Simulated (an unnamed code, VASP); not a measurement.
Tc: VASP beside the unnamed code

```
CELL_PARAMETERS angstrom
2.68454 0.00000 0.00000
-1.34227 2.32488 0.00000
0.00000 0.00000 4.30898
ATOMIC_POSITIONS crystal
Tc 0.33333 0.66667 0.25000
Tc 0.66667 0.33333 0.75000
```

Change from the starting cell: volume scaled by 0.9405, crystal datasets.

Alike in both runs: task electric field gradients; functional PBE; k mesh 17 × 17 × 9; occupations fermi-dirac, width 0.08 eV; no spin polarisation.

```csv
,VASP,unnamed code
version,VASP 6.6.1,unnamed code
potentials or method,"VASP PAW PBE potentials, release 64 (Tc_pv), cutoff 520 eV","all-electron PAW with datasets made for the crystal, scalar-relativistic"
```

```tsv
	VASP	unnamed code	unnamed code less VASP
pressure (GPa)	24.4	25.1	+0.71
traceless stress, the component that is largest in VASP (GPa)	-0.73	-0.73	+0.007
size of Vzz on the site where it differs most (V/Å²)	15.9	15.6	-0.33
```

The unnamed code ran all-electron here, and VASP with PAW potentials.

Time and hardware:

- unnamed code: 13 s of wall time on 1 thread of an Arm Neoverse V2, started by `dft run input.yaml --threads 1 --pin off --max-ram 2048MiB --backend cpu --events-out ev --progress --plain --runs-dir out`.

Each run was timed once on a shared host, so it is rough. A time includes anything else that the run computed. The unnamed code was a development build. These times show the scale of the cost.
